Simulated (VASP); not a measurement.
Set up this calculation in VASP 6.6.1, as the native input.

```
Task                   : single point
Functional             : PBEsol
Potentials or basis    : VASP PAW PBE potentials, release 64 (Zn, C)
Cutoff                 : 600 eV
k mesh                 : 8 × 8 × 8
Occupations            : gaussian, width 0.01 eV
Spin                   : no spin polarisation
Dipole correction      : no
Further INCAR settings : ALGO = Normal; EDIFF = 1e-06; NBANDS = 17
```

The structure of ZnC2 lies in POSCAR:

```
ZnC2
1.0
   -1.9165343914      1.9165343914      2.5196816883
    1.9165343914     -1.9165343914      2.5196816883
    1.9165343914      1.9165343914     -2.5196816883
Zn C
1 2
Direct
    0.0000000000      0.0000000000      0.0000000000
    0.6234115325      0.6234115325      0.0000000000
    0.3765884675      0.3765884675      0.0000000000
```

These files were run (other wordings do the same):

INCAR

```
PREC = Accurate
ENCUT = 600
EDIFF = 1E-6
ISMEAR = 0
SIGMA = 0.01
LREAL = F
LASPH = T
NELM = 120
ALGO = Normal
ISIF = 2
LWAVE = F
LCHARG = F
GGA = PS
NBANDS = 17
GGA_COMPAT = F
```

KPOINTS

```
regular mesh
0
Gamma
  8 8 8
```

Potentials or basis: VASP PAW PBE potentials, release 64 (Zn, C).

Command:

```bash
$ cat potpaw_PBE.64/Zn/POTCAR potpaw_PBE.64/C/POTCAR > POTCAR
$ mpirun -np 1 vasp_std > vasp.out
```

It gave:

- Pressure: 3.3 GPa
- Largest force: 0.085 eV/Å
- Band gap on the k mesh: 2.97 eV (least direct gap 3.90 eV)

Caveat: the cell stands under pressure; the PAW data sets were made with another functional, which shifts forces and pressure a little.

Run time: 31 s on 1 thread of Intel Xeon 8481C, on a shared host, peak memory 0.19 GiB.
